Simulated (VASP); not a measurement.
# ZnSe (ZnSe (110), 3 layers) in VASP: density of states with LDA

Aim: the density of states of ZnSe (ZnSe (110), 3 layers) with LDA.

Everything below comes from runs of VASP 6.6.1. Logs are shortened: lines on timing, memory, paths and dates and some standing lists are left out, and cuts for length are marked.

### Step 1. The cell of the first run

The cell holds a slab with vacuum, 6 atoms: a = 3.937 Å, b = 5.568 Å, c = 19.937 Å, α = 90.00°, β = 90.00°, γ = 90.00°.

### Step 2. Density of states, LDA

The input, POSCAR:

```
ZnSe
1.0
    3.9370274877      0.0000000000      0.0000000000
    0.0000000000      5.5677976685      0.0000000000
    0.0000000000      0.0000000000     19.9370000000
Zn Se
3 3
Direct
    0.2500000000      0.1250000000      0.4012632922
    0.7500000000      0.6250000000      0.5000000000
    0.2500000000      0.1250000000      0.5987367078
    0.7500000000      0.8750000000      0.4012632922
    0.2500000000      0.3750000000      0.5000000000
    0.7500000000      0.8750000000      0.5987367078
```

The input, INCAR.step1:

```
SYSTEM = ZnSe
PREC = Accurate
ENCUT = 520
EDIFF = 1E-6
ISMEAR = -1
SIGMA = 0.02
LREAL = .False.
LASPH = .True.
NELM = 100
ALGO = Normal
ISIF = 2
LWAVE = .False.
LCHARG = .True.
LDIPOL = .True.
IDIPOL = 3
DIPOL = 0.5 0.5 0.500
GGA = CA
NBANDS = 36
```

The input, KPOINTS.step1:

```
Automatic mesh
0
Gamma
  7 5 1
  0 0 0
```

The input, INCAR.step2:

```
SYSTEM = ZnSe
PREC = Accurate
ENCUT = 520
EDIFF = 1E-6
ISMEAR = -5
SIGMA = 0.02
LREAL = .False.
LASPH = .True.
NELM = 100
ALGO = Normal
ISIF = 2
LWAVE = .False.
LCHARG = .False.
LDIPOL = .True.
IDIPOL = 3
DIPOL = 0.5 0.5 0.500
GGA = CA
LORBIT = 10
NBANDS = 36
NEDOS = 1001
ICHARG = 11
```

The input, KPOINTS.step2:

```
Automatic mesh
0
Gamma
  11 8 1
  0 0 0
```

Potentials or basis: VASP PAW LDA potentials, release 64 (Zn, Se).

Command:

```
$ cat potpaw_LDA.64/Zn/POTCAR potpaw_LDA.64/Se/POTCAR > POTCAR
$ cp INCAR.step1 INCAR
$ cp KPOINTS.step1 KPOINTS
$ mpirun -np 1 vasp_std > vasp.out
$ cp INCAR.step2 INCAR
$ cp KPOINTS.step2 KPOINTS
$ mpirun -np 1 vasp_std > vasp.out
```

OUTCAR:

```text
SYSTEM = ZnSe
   PREC = Accurate
   ENCUT = 520
   EDIFF = 1E-6
   ISMEAR = -5
   LREAL = .False.
   LASPH = .True.
   NELM = 100
   ISIF = 2
   GGA = CA
   LORBIT = 10
   ICHARG = 11

 ion  position               nearest neighbor table
   1  0.250  0.125  0.401-   5 2.41   4 2.41   4 2.41
   2  0.750  0.625  0.500-   4 2.41   6 2.41   5 2.41   5 2.41
   3  0.250  0.125  0.599-   5 2.41   6 2.41   6 2.41
   4  0.750  0.875  0.401-   2 2.41   1 2.41   1 2.41
   5  0.250  0.375  0.500-   1 2.41   3 2.41   2 2.41   2 2.41
   6  0.750  0.875  0.599-   2 2.41   3 2.41   3 2.41

  LATTYP: Found a simple orthorhombic cell.
 ALAT       =     3.9370274877
 B/A-ratio  =     1.4142135624
 C/A-ratio  =     5.0639727719

  Lattice vectors:

 A1 = (   3.9370274877,   0.0000000000,   0.0000000000)
 A2 = (   0.0000000000,   5.5677976685,   0.0000000000)
 A3 = (   0.0000000000,   0.0000000000,  19.9370000000)

Analysis of symmetry for initial positions (statically):
=====================================================================
 Subroutine PRICEL returns:
 Original cell was already a primitive cell.

 Routine SETGRP: Setting up the symmetry group for a
 simple orthorhombic supercell.

 Subroutine GETGRP returns: Found  4 space group operations
 (whereof  2 operations were pure point group operations)
 out of a pool of  8 trial point group operations.

The static configuration has the point symmetry C_1h.
 The point group associated with its full space group is C_2v.

Analysis of symmetry for dynamics (positions and initial velocities):
=====================================================================
 Subroutine PRICEL returns:
 Original cell was already a primitive cell.

 Routine SETGRP: Setting up the symmetry group for a
 simple orthorhombic supercell.

 Subroutine GETGRP returns: Found  4 space group operations
 (whereof  2 operations were pure point group operations)
 out of a pool of  8 trial point group operations.

The dynamic configuration has the point symmetry C_1h.
 The point group associated with its full space group is C_2v.

 Subroutine INISYM returns: Found  4 space group operations
 (whereof  2 operations are pure point group operations),
 and found     1 'primitive' translations

----------------------------------------------------------------------------------------

                                     Primitive cell

  volume of cell :     437.0305

  direct lattice vectors                    reciprocal lattice vectors
     3.937027488  0.000000000  0.000000000     0.253998735  0.000000000  0.000000000
     0.000000000  5.567797668  0.000000000     0.000000000  0.179604228  0.000000000
     0.000000000  0.000000000 19.937000000     0.000000000  0.000000000  0.050157998

  length of vectors
     3.937027488  5.567797668 19.937000000     0.253998735  0.179604228  0.050157998

  position of ions in fractional coordinates (direct lattice)
     0.250000000  0.125000000  0.401263292
     0.750000000  0.625000000  0.500000000
     0.250000000  0.125000000  0.598736708
     0.750000000  0.875000000  0.401263292
     0.250000000  0.375000000  0.500000000
     0.750000000  0.875000000  0.598736708

  ion indices of the primitive-cell ions
   primitive index   ion index
                 1           1
                 2           2
                 3           3
                 4           4
                 5           5
                 6           6

----------------------------------------------------------------------------------------

 KPOINTS: Automatic mesh

Automatic generation of k-mesh.
 Grid dimensions read from file:
 generate k-points for:   11    8    1

 Generating k-lattice:

  Cartesian coordinates                     Fractional coordinates (reciprocal lattice)
     0.023090794  0.000000000  0.000000000     0.090909091  0.000000000  0.000000000
     0.000000000  0.022450528  0.000000000     0.000000000  0.125000000  0.000000000
     0.000000000  0.000000000  0.050157998     0.000000000  0.000000000  1.000000000

  Length of vectors
     0.023090794  0.022450528  0.050157998

  Shift w.r.t. Gamma in fractional coordinates (k-lattice)
     0.000000000  0.000000000  0.000000000

 TETIRR: Found    252 inequivalent tetrahedra from      528

 Subroutine IBZKPT returns following result:
 ===========================================

 Found     30 irreducible k-points:

 Following reciprocal coordinates:
            Coordinates               Weight
  0.000000  0.000000  0.000000      1.000000
  0.090909  0.000000  0.000000      2.000000
  0.181818  0.000000  0.000000      2.000000
  0.272727  0.000000  0.000000      2.000000
  0.363636  0.000000  0.000000      2.000000
  0.454545  0.000000  0.000000      2.000000
[... 16 lines left out ...]
  0.363636  0.375000  0.000000      4.000000
  0.454545  0.375000  0.000000      4.000000
 [... further k-points ...]
   k-points           NKPTS =     30   k-points in BZ     NKDIM =     30   number of bands    NBANDS=     36
   number of dos      NEDOS =   1001   number of ions     NIONS =      6
   total plane-waves  NPLWV = 189000
   dimension x,y,z NGX =    30 NGY =   42 NGZ =  150
   dimension x,y,z NGXF=    60 NGYF=   84 NGZF=  300
   ions per type =               3   3
   NGX,Y,Z   is equivalent  to a cutoff of  12.67, 12.54, 12.51 a.u.
   NGXF,Y,Z  is equivalent  to a cutoff of  25.34, 25.08, 25.02 a.u.
 SYSTEM =  ZnSe
   PREC   = accura    normal or accurate (medium, high low for compatibility)
   ISTART =      0    job   : 0-new  1-cont  2-samecut
   ICHARG =     11    charge: 1-file 2-atom 10-const
   ISPIN  =      1    spin polarized calculation?
   LNONCOLLINEAR =      F non collinear calculations
   LSORBIT =      F    spin-orbit coupling
   LASPH  =      T    aspherical Exc in radial PAW
   ENCUT  =  520.0 eV  38.22 Ry    6.18 a.u.   7.32 10.35 37.07*2*pi/ulx,y,z
   NELM   =    100;   NELMIN=  2; NELMDL=  0     # of ELM steps
   EDIFF  = 0.1E-05   stopping-criterion for ELM
   LREAL  =      F    real-space projection
   EDIFFG = 0.1E-04   stopping-criterion for IOM
   NSW    =      0    number of steps for IOM
   IBRION =     -1    ionic relax: 0-MD 1-quasi-New 2-CG
   NFREE  =      0    steps in history (QN), initial steepest desc. (CG)
   ISIF   =      2    stress and relaxation
   ISYM   =      2    0-nonsym 1-usesym 2-fastsym
   POTIM  = 0.5000    time-step for ionic-motion
   TEBEG  =    0.0;   TEEND  =   0.0 temperature during run
   PSTRESS=    0.0 pullay stress
   NELECT =      54.0000    total number of electrons
   NUPDOWN=      -1.0000    fix difference up-down
   EMIN   =  10.00;   EMAX   =-10.00  energy-range for DOS
   EFERMI =   0.00;   METHOD = LEGACY
   ISMEAR =    -5;   SIGMA  =   0.02  broadening in eV -4-tet -1-fermi 0-gaus
   EFERMI_NEDOS =   21; number of points for ismear=-14 and -15
   IALGO  =     38    algorithm
   IMIX   =      4    mixing-type and parameters
     AMIX     =   0.40;   BMIX     =  1.00
     AMIX_MAG =   1.60;   BMIX_MAG =  1.00
  volume/ion in A,a.u.               =      72.84       491.54
  Fermi-wavevector in a.u.,A,eV,Ry     =   0.815397  1.540876  9.046126  0.664871
  Thomas-Fermi vector in A             =   1.925477
   LORBIT       =     10    0 simple, 1 ext, 2 COOP (PROOUT), +10 PAW based schemes
   GGA     = CA    functional components
   LHFCALC =     F    Hartree Fock is set to
   AEXX    =    0.0000 exact exchange contribution
   IVDW    =     0    specifies the selected vdW correction
   LEPSILON=     F    determine dielectric tensor
   LRPA    =     F    only Hartree local field effects (RPA)
 non-spin polarized calculation
 Fermi weights with tetrahedron method with Bloechl corrections
  energy-cutoff  :      520.00
  volume of cell :      437.03
 maximum number of plane-waves:     11800
 NGX is ok and might be reduce to    30

 number of electron      53.9999966 magnetization

 dipolmoment           0.000000      0.000000     -0.000000 electrons x Angstroem

 Free energy of the ion-electron system (eV)
  ---------------------------------------------------
  ext. energy  EPLUGINS =         0.00000000
  ---------------------------------------------------
  free energy    TOTEN  =       -19.59379653 eV

  energy without entropy =      -19.59379653  energy(sigma->0) =      -19.59379653

 E-fermi :  -3.2399     XC(G=0):  -3.6992

 val. band max:       -3.2590473111   @ k =   0.0000   0.0000   0.0000
 cond. band min:      -2.3558810704   @ k =   0.0000   0.0000   0.0000
 fundamental gap:      0.9031662407
 Fermi energy:        -3.2399430903

 k-point     1 :       0.0000    0.0000    0.0000
  band No.  band energies     occupation
      1     -16.4933      2.00000
      2     -15.3371      2.00000
      3     -15.2868      2.00000
      4     -10.1062      2.00000
      5     -10.0888      2.00000
      6     -10.0797      2.00000
[... 28 lines left out ...]
     35       2.4596      0.00000
     36       3.0389      0.00000

 k-point     2 :       0.0909    0.0000    0.0000
  band No.  band energies     occupation
      1     -16.4605      2.00000
      2     -15.3114      2.00000
      3     -15.2751      2.00000
      4     -10.1047      2.00000
      5     -10.0889      2.00000
      6     -10.0696      2.00000
[... 28 lines left out ...]
     35       2.2480      0.00000
     36       2.6829      0.00000
[... 817 lines left out ...]
     35       3.4208      0.00000
     36       3.4285      0.00000

 k-point    24 :       0.4545    0.3750    0.0000
  band No.  band energies     occupation
      1     -15.9999      2.00000
      2     -15.1703      2.00000
      3     -14.9884      2.00000
      4     -10.0827      2.00000
      5     -10.0294      2.00000
      6      -9.9836      2.00000
[... 28 lines left out ...]
     35       3.5110      0.00000
     36       3.7707      0.00000

 [... further k-points ...]

------------------------ aborting loop because EDIFF is reached ----------------------------------------

 vacuum level on the upper side and lower side of the slab       (xc-potential included)        -0.085        -0.085

  FORCE on cell =-STRESS in cart. coord.  units (eV):
  Direction    XX          YY          ZZ          XY          YZ          ZX
  --------------------------------------------------------------------------------------
  -------------------------------------------------------------------------------------
  Total       -2.6802432     -3.0111817      0.3912414      0.0000000      0.0000000      0.0000000
  in kB       -9.8259168    -11.0391553      1.4343121      0.0000000      0.0000000      0.0000000
  external PRESSURE =      -6.4769200 kB  Pullay stress =       0.0000000 kB

 VOLUME and BASIS-vectors are now :
 -----------------------------------------------------------------------------
  energy-cutoff  :      520.00
  volume of cell :      437.03
      direct lattice vectors                 reciprocal lattice vectors
     3.937027488  0.000000000  0.000000000     0.253998735  0.000000000  0.000000000
     0.000000000  5.567797668  0.000000000     0.000000000  0.179604228  0.000000000
     0.000000000  0.000000000 19.937000000     0.000000000  0.000000000  0.050157998

 POSITION                                       TOTAL-FORCE (eV/Angst)
 -----------------------------------------------------------------------------------
      0.98426      0.69597      7.99999         0.000000     -1.208376      0.965564
      2.95277      3.47987      9.96850         0.000000      0.460305      0.000000
      0.98426      0.69597     11.93701         0.000000     -1.208376     -0.965564
      2.95277      4.87182      7.99999         0.000000      0.614177     -1.072953
      0.98426      2.08792      9.96850         0.000000      0.728092      0.000000
      2.95277      4.87182     11.93701         0.000000      0.614177      1.072953
 -----------------------------------------------------------------------------------
    total drift:                                0.000000      0.000736      0.000000

  FREE ENERGIE OF THE ION-ELECTRON SYSTEM (eV)
  ---------------------------------------------------
  free  energy   TOTEN  =       -19.5937965271 eV

  energy  without entropy=      -19.5937965271  energy(sigma->0) =      -19.59379653

 vacuum level on the upper side and lower side of the slab         2.102         2.102

 total charge

# of ion       s       p       d       tot
------------------------------------------
    1        0.576   0.379   9.781  10.736
    2        0.560   0.492   9.785  10.837
    3        0.576   0.379   9.781  10.736
    4        1.452   2.383   0.025   3.860
    5        1.448   2.415   0.036   3.900
    6        1.452   2.383   0.025   3.860
--------------------------------------------------
tot          6.065   8.432  29.434  43.930
```

Wall time 15 min (1 thread of Oxide Virtual Turin-like, shared host); peak memory 0.52 GiB.

Results:

```
Valence electrons inside the program's atomic spheres : Zn 10.74, 10.84; Se 3.86, 3.90
```
